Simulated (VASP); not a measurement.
# NaBe2Se2 (P-6m2) in VASP: settings compared, part 2 of 2

VASP 6.6.1. Earlier steps stand in the parts before.

## Step 3: Single point, BLYP

This run uses another cell than the first one, of 19.48 Å³/atom.

Contents of INCAR:

```
AGGAC = 1.0 ; AGGAX = 1.0
ALDAC = 0.0 ; ALDAX = 1.0
ALGO = Normal ; EDIFF = 1E-6
ENCUT = 520 ; GGA = B5
ISIF = 2 ; ISMEAR = -1
LASPH = T ; LCHARG = F
LREAL = F ; LWAVE = F
NBANDS = 20 ; NELM = 100
PREC = Accurate ; SIGMA = 0.05
```

Contents of KPOINTS:

```
k-points
0
Gamma
  6 6 3
```

Contents of POSCAR:

```
NaBe2Se2
1.0
    3.7159741129      0.0000000000      0.0000000000
   -1.8579870565      3.2181279816      0.0000000000
    0.0000000000      0.0000000000      8.1451725458
Na Be Se
1 2 2
Direct
    0.0000000000      0.0000000000      0.5000000000
    0.3333333333      0.6666666667      0.1459980286
    0.3333333333      0.6666666667      0.8540019714
    0.6666666667      0.3333333333      0.2294814720
    0.6666666667      0.3333333333      0.7705185280
```

Potentials or basis: VASP PAW PBE potentials, release 64 (Na_pv, Be, Se).

Started as:

```console
$ cat potpaw_PBE.64/Na_pv/POTCAR potpaw_PBE.64/Be/POTCAR potpaw_PBE.64/Se/POTCAR > POTCAR
$ mpirun -np 1 vasp_std > vasp.out
```

OUTCAR:

```text
EDIFF = 1E-6
   ENCUT = 520
   GGA = B5
   ISIF = 2
   ISMEAR = -1
   LASPH = T
   LREAL = F
   NELM = 100
   PREC = Accurate

 ion  position               nearest neighbor table
   1  0.000  0.000  0.500-
   2  0.333  0.667  0.146-   4 2.25   4 2.25   4 2.25   3 2.38
   3  0.333  0.667  0.854-   5 2.25   5 2.25   5 2.25   2 2.38
   4  0.667  0.333  0.229-   2 2.25   2 2.25   2 2.25
   5  0.667  0.333  0.771-   3 2.25   3 2.25   3 2.25

  LATTYP: Found a hexagonal cell.
 ALAT       =     3.7159741129
 C/A-ratio  =     2.1919346848

  Lattice vectors:

 A1 = (   3.7159741129,   0.0000000000,   0.0000000000)
 A2 = (  -1.8579870565,   3.2181279816,   0.0000000000)
 A3 = (   0.0000000000,   0.0000000000,   8.1451725458)

Analysis of symmetry for initial positions (statically):
=====================================================================
 Subroutine PRICEL returns:
 Original cell was already a primitive cell.

 Routine SETGRP: Setting up the symmetry group for a
 hexagonal supercell.

 Subroutine GETGRP returns: Found 12 space group operations
 (whereof 12 operations were pure point group operations)
 out of a pool of 24 trial point group operations.

The static configuration has the point symmetry D_3h.

Analysis of symmetry for dynamics (positions and initial velocities):
=====================================================================
 Subroutine PRICEL returns:
 Original cell was already a primitive cell.

 Routine SETGRP: Setting up the symmetry group for a
 hexagonal supercell.

 Subroutine GETGRP returns: Found 12 space group operations
 (whereof 12 operations were pure point group operations)
 out of a pool of 24 trial point group operations.
[... 110 lines left out ...]
   EFERMI =   0.00;   METHOD = LEGACY
   ISMEAR =    -1;   SIGMA  =   0.05  broadening in eV -4-tet -1-fermi 0-gaus
   EFERMI_NEDOS =   21; number of points for ismear=-14 and -15
   IALGO  =     38    algorithm
   IMIX   =      4    mixing-type and parameters
     AMIX     =   0.40;   BMIX     =  1.00
     AMIX_MAG =   1.60;   BMIX_MAG =  1.00
  volume/ion in A,a.u.               =      19.48       131.46
  Fermi-wavevector in a.u.,A,eV,Ry     =   1.011871  1.912160 13.930786  1.023884
  Thomas-Fermi vector in A             =   2.144947
   LORBIT       =      0    0 simple, 1 ext, 2 COOP (PROOUT), +10 PAW based schemes
   GGA     = B5    functional components
   LHFCALC =     F    Hartree Fock is set to
   AEXX    =    0.0000 exact exchange contribution
   IVDW    =     0    specifies the selected vdW correction
   LEPSILON=     F    determine dielectric tensor
   LRPA    =     F    only Hartree local field effects (RPA)
 non-spin polarized calculation
  energy-cutoff  :      520.00
  volume of cell :       97.40
 maximum number of plane-waves:      2646
 NGX is ok and might be reduce to    28

 number of electron      23.0000000 magnetization

 Free energy of the ion-electron system (eV)
  ---------------------------------------------------
  ext. energy  EPLUGINS =         0.00000000
  ---------------------------------------------------
  free energy    TOTEN  =       -16.44034355 eV

  energy without entropy =      -16.43416514  energy(sigma->0) =      -16.43725434

 E-fermi :   3.9354     XC(G=0):  -8.2077

 val. band max:        3.7074214080   @ k =   0.3333   0.1667   0.3333
 cond. band min:       3.9740063301   @ k =   0.3333   0.0000   0.0000
 fundamental gap:      0.2665849221
 Fermi energy:         3.9354266154

 k-point     1 :       0.0000    0.0000    0.0000
  band No.  band energies     occupation
      1     -21.4918      2.00000
      2     -21.4918      2.00000
      3     -21.4841      2.00000
      4     -10.4709      2.00000
      5     -10.1750      2.00000
      6      -1.7142      2.00000
[... 311 lines left out ...]
     19      11.0637      0.00000
     20      11.2527      0.00000

------------------------ aborting loop because EDIFF is reached ----------------------------------------

  FORCE on cell =-STRESS in cart. coord.  units (eV):
  Direction    XX          YY          ZZ          XY          YZ          ZX
  --------------------------------------------------------------------------------------
  -------------------------------------------------------------------------------------
  Total        0.0516995      0.0516995      0.0472819     -0.0000000     -0.0000000      0.0000000
  in kB        0.8503945      0.8503945      0.7777310     -0.0000000     -0.0000000      0.0000000
  external PRESSURE =       0.8261733 kB  Pullay stress =       0.0000000 kB

 VOLUME and BASIS-vectors are now :
 -----------------------------------------------------------------------------
  energy-cutoff  :      520.00
  volume of cell :       97.40
      direct lattice vectors                 reciprocal lattice vectors
     3.715974113  0.000000000  0.000000000     0.269108441  0.155369831  0.000000000
    -1.857987057  3.218127982  0.000000000     0.000000000  0.310739662  0.000000000
     0.000000000  0.000000000  8.145172546     0.000000000  0.000000000  0.122772108

 POSITION                                       TOTAL-FORCE (eV/Angst)
 -----------------------------------------------------------------------------------
      0.00000      0.00000      4.07259         0.000000     -0.000000      0.000000
     -0.00000      2.14542      1.18918         0.000000      0.000000      0.006115
     -0.00000      2.14542      6.95599         0.000000      0.000000     -0.006115
      1.85799      1.07271      1.86917         0.000000      0.000000     -0.004254
      1.85799      1.07271      6.27601        -0.000000      0.000000      0.004254
 -----------------------------------------------------------------------------------
    total drift:                               -0.000002      0.000001      0.000000

  FREE ENERGIE OF THE ION-ELECTRON SYSTEM (eV)
  ---------------------------------------------------
  free  energy   TOTEN  =       -16.4403435526 eV

  energy  without entropy=      -16.4341651354  energy(sigma->0) =      -16.43725434
```

OSZICAR:

```text
N       E                     dE             d eps       ncg     rms          rms(c)
DAV:   1     0.140841127851E+03    0.14084E+03   -0.10309E+04   560   0.102E+03
DAV:   2    -0.379996108289E+01   -0.14464E+03   -0.13722E+03   624   0.242E+02
DAV:   3    -0.166045331243E+02   -0.12805E+02   -0.12695E+02   692   0.748E+01
DAV:   4    -0.168966506652E+02   -0.29212E+00   -0.29167E+00   736   0.117E+01
DAV:   5    -0.169000907985E+02   -0.34401E-02   -0.34397E-02   700   0.136E+00    0.426E+00
DAV:   6    -0.165399312302E+02    0.36016E+00   -0.34018E-01   708   0.296E+00    0.262E+00
DAV:   7    -0.164382126104E+02    0.10172E+00   -0.41098E-01   712   0.296E+00    0.695E-01
DAV:   8    -0.164403194229E+02   -0.21068E-02   -0.31982E-02   628   0.120E+00    0.132E-01
DAV:   9    -0.164401236295E+02    0.19579E-03   -0.23159E-03   708   0.328E-01    0.719E-02
DAV:  10    -0.164402656139E+02   -0.14198E-03   -0.24041E-04   656   0.965E-02    0.355E-02
DAV:  11    -0.164403418419E+02   -0.76228E-04   -0.96416E-05   648   0.625E-02    0.115E-02
DAV:  12    -0.164403428752E+02   -0.10333E-05   -0.14095E-05   700   0.188E-02    0.477E-03
DAV:  13    -0.164403435526E+02   -0.67736E-06   -0.12990E-06   592   0.613E-03
   1 F= -.16440344E+02 E0= -.16437254E+02  d E =-.617842E-02
```

stdout:

```text
POSCAR found type information on POSCAR NaBeSe
 POSCAR found :  3 types and       5 ions
 scaLAPACK will be used
 -----------------------------------------------------------------------------
|                                                                             |
|                                                                             |
|     You enforced a specific xc type in the INCAR file but a different       |
|     I HOPE YOU KNOW WHAT YOU ARE DOING!                                     |
|                                                                             |
 -----------------------------------------------------------------------------

 LDA part: xc-table for (Slater(with rela. corr.)+VWN5), standard interpolation
 POSCAR, INCAR and KPOINTS ok, starting setup
 FFT: planning ... GRIDC
 FFT: planning ... GRID_SOFT
 FFT: planning ... GRID
 WAVECAR not read
 entering main loop
```

Run time: 30 s. Hardware: 1 thread of Intel Xeon Platinum 8488C (Sapphire Rapids), shared host; peak memory 0.21 GiB.

Results:

```
Free energy            : -16.4403 eV
Pressure               : 0.1 GPa
Largest force          : 0.006 eV/Å
Band gap on the k mesh : zero (an odd number of electrons rules out a gap without spin polarisation)
```

Forces on the atoms (eV/Å):
```
Na   0.000  0.000  0.000
Be   0.000  0.000  0.006
Be   0.000  0.000 -0.006
Se   0.000  0.000 -0.004
Se   0.000  0.000  0.004
```

Levels at points of the mesh, in eV from the Fermi level:
| k point | band 9 | band 10 | band 11 | band 12 | band 13 | band 14 |
| --- | --- | --- | --- | --- | --- | --- |
| (0.00, 0.00, 0.00) | -2.23 | -1.96 | -1.96 | -0.38 | 2.91 | 2.91 |
| (0.50, 0.00, 0.00) | -3.53 | -3.19 | -2.08 | -0.71 | 1.82 | 2.91 |

Caveat: the PAW data sets were made with another functional, which shifts forces and pressure a little.

The gap in the log of VASP goes by the Fermi energy; the results here count the filled bands.